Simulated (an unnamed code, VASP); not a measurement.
**One calculation of Cd, two programs**

The input INCAR:

```
SYSTEM = Cd
PREC = Accurate
ENCUT = 630
EDIFF = 1E-6
ISMEAR = 0
SIGMA = 0.1
LREAL = .FALSE.
LASPH = .TRUE.
NELM = 120
ALGO = Normal
ISIF = 2
LWAVE = .FALSE.
LCHARG = .FALSE.
NBANDS = 27
GGA_COMPAT = .FALSE.
```

Contents of KPOINTS:

```
Automatic mesh
0
G
  13 13 6
  0 0 0
```

The input POSCAR:

```
Cd
1.0
    2.8818641727      0.0000000000      0.0000000000
   -1.4409320863      2.4957675838      0.0000000000
    0.0000000000      0.0000000000      5.6383707528
Cd
2
Direct
    0.3333333333      0.6666666667      0.2500000000
    0.6666666667      0.3333333333      0.7500000000
```

Input for the unnamed code:

```yaml
crystal:
  lattice:
    - [2.8818641727, 0.0, 0.0]
    - [-1.4409320863, 2.4957675838, 0.0]
    - [0.0, 0.0, 5.6383707528]
  atoms:
    - { symbol: Cd, position: [0.3333333333, 0.6666666667, 0.25] }
    - { symbol: Cd, position: [0.6666666667, 0.3333333333, 0.75] }
hamiltonian:
  xc: lda
  pseudopotentials:
    kind: paw
    paw:
      Cd: "pseudopotentials/Cd.paw"
basis:
  ecutwfc: 420
  fft_grid_basis: typed
kpoints:
  mp_grid: { grid: [13, 13, 6], shift: [0, 0, 0] }
magnetization:
  spin_polarized: false
scf:
  occupations: { method: gaussian, width: 0.1 }
  lower_state_search: "off"
output:
  stress: true
  write_density: true
  write_potential: true
  elf: true
  volumetric_format: npy
```

Alike in both runs: task single point; functional LDA; k mesh 13 × 13 × 6; occupations gaussian, width 0.1 eV; no spin polarisation.

|  | VASP | unnamed code |
| --- | --- | --- |
| version | VASP 6.6.1 | unnamed code |
| potentials or method | VASP PAW LDA potentials, release 64 (Cd_sv_GW) | plane waves (420 eV) with PAW, scalar-relativistic |
| plane-wave cutoff (eV) | 630 | 420 |
| valence electrons in the cell | 40 | 40 |

```csv
,VASP,unnamed code,unnamed code less VASP
pressure (GPa),0.0,0.1,+0.06
"traceless stress, the component that is largest in VASP (GPa)",-2.29,-2.14,+0.145
```

The unnamed code warns that its potentials were made for another functional, while VASP's fit it. LDA's correlation is that of Perdew and Zunger in VASP and of Perdew and Wang (1992) in the unnamed code.

How long it took:

- unnamed code: 3.2 s of wall time on 2 threads of an Intel Xeon Platinum 8375C (Ice Lake), started by `dft run input.yaml --threads 2 --pin off --max-ram 5120MiB --backend cpu --events-out ev --progress --plain --runs-dir out`.

Each run was timed once on a host shared with other jobs, which can slow it. A time includes anything else that the run computed. The unnamed code was a development build.
